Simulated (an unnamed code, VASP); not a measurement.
One calculation of Mn, two programs

The input INCAR:

```
SYSTEM = Mn
PREC = Accurate
ENCUT = 520
EDIFF = 1E-7
ISMEAR = -1
SIGMA = 0.1
LREAL = .FALSE.
LASPH = .TRUE.
NELM = 100
ALGO = Normal
ISIF = 2
LWAVE = .FALSE.
LCHARG = .FALSE.
NBANDS = 12
```

Contents of KPOINTS:

```
regular mesh
0
G
  16 16 16
  0 0 0
```

Contents of POSCAR:

```
Mn
1.0
    2.2877266522      0.0000000000      0.0000000000
    0.0000000000      2.2877266522      0.0000000000
    0.0000000000      0.0000000000      2.2877266522
Mn
1
Direct
    0.0000000000      0.0000000000      0.0000000000
```

Input for the unnamed code:

```yaml
crystal:
  lattice:
    - [2.2877266522, 0.0, 0.0]
    - [0.0, 2.2877266522, 0.0]
    - [0.0, 0.0, 2.2877266522]
  atoms:
    - { symbol: Mn, position: [0.0, 0.0, 0.0] }
hamiltonian:
  xc: lda
  pseudopotentials:
    kind: paw
    paw:
      Mn: "pseudopotentials/Mn.paw"
basis:
  ecutwfc: 420
  fft_grid_basis: typed
kpoints:
  mp_grid: { grid: [16, 16, 16], shift: [0, 0, 0] }
magnetization:
  spin_polarized: false
scf:
  occupations: { method: fermi_dirac, width: 0.1 }
  lower_state_search: "off"
output:
  stress: true
```

Alike in both runs: task single point; functional LDA; k mesh 16 × 16 × 16; occupations fermi-dirac, width 0.1 eV; no spin polarisation.

|  | VASP | unnamed code |
| --- | --- | --- |
| version | VASP 6.6.1 | unnamed code |
| potentials or method | VASP PAW LDA potentials, release 64 (Mn_pv), cutoff 520 eV | plane waves (420 eV) with PAW, scalar-relativistic |
| valence electrons in the cell | 13 | 15 |

|  | VASP | unnamed code | unnamed code less VASP |
| --- | --- | --- | --- |
| pressure (GPa) | -16.0 | -16.5 | -0.47 |

LDA's correlation is that of Perdew and Zunger in VASP and of Perdew and Wang (1992) in the unnamed code. VASP's potentials hold 13 valence electrons a cell and the unnamed code's 15, so a difference there can come from the potentials and not from the codes.

How long it took:

|  | unnamed code | VASP |
| --- | --- | --- |
| wall time | 0.74 s | not given |
| run on | 2 threads | 1 core |
| processor | Arm Neoverse V2 | AMD EPYC 9R45 (Zen 5) |
| launch command | `dft run input.yaml --threads 2 --pin off --max-ram 5120MiB --backend cpu --events-out ev --progress --plain --runs-dir out` | `mpirun -np 1 vasp_std > vasp.out` |

Each time is that of a single run on a host shared with other jobs, which can slow it. A time includes anything else that the run computed. The unnamed code was a development build. These times show the scale of the cost.
